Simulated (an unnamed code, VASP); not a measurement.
# One calculation of Sc2SiSe, two programs

```
Sc Si Se
1.0
     1.92170    1.10950    6.44483
    -1.92170    1.10950    6.44483
     0.00000   -2.21899    6.44483
Sc Si Se
2 1 1
Direct
  0.24566 0.24566 0.24566
  0.75434 0.75434 0.75434
  0.50000 0.50000 0.50000
  0.00000 0.00000 0.00000
```

Change from the starting cell: species swapped into the SrHfN2 type (R-3m, No. 166).

Alike in both runs: functional PBE; k mesh 6 × 6 × 6; occupations gaussian, width 0.1 eV; no spin polarisation.

The unnamed code relaxed the structure, and its values are those at the end. VASP's run is a single point on that final structure, the one shown.

|  | VASP | unnamed code |
| --- | --- | --- |
| version | VASP 6.6.1 | unnamed code |
| potentials or method | VASP PAW PBE potentials, release 64 (Sc_sv, Si, Se) | scalar-relativistic, plane waves, PAW |
| plane-wave cutoff (eV) | 520 | 420 |
| valence electrons in the cell | 32 | 42 |

The unnamed code gave:

- gap on the k mesh at the Fermi level (eV): none
- pressure (GPa): 0.1

Problem. Estimate VASP's values.

Solution. gap on the k mesh at the Fermi level (eV): none; pressure (GPa): 0.3.

A gap of «none» marks a metal or a gap that the smearing closes. The functional is the same, so the differences come from potentials, cutoffs and numerics. VASP's potentials hold 32 valence electrons a cell and the unnamed code's 42, so a difference there can come from the potentials and not from the codes.

How long it took:

- unnamed code: 27 s of wall time on 1 thread of an Arm Neoverse V2, started by `dft run input.yaml --threads 1 --pin off --max-ram 2560MiB --backend cpu --events-out ev --progress --plain --runs-dir out`.

Each run was timed once on a host shared with other jobs, which can slow it. The unnamed code's time covers its whole relaxation, of 6 steps. The unnamed code was a development build. These times show the scale of the cost.
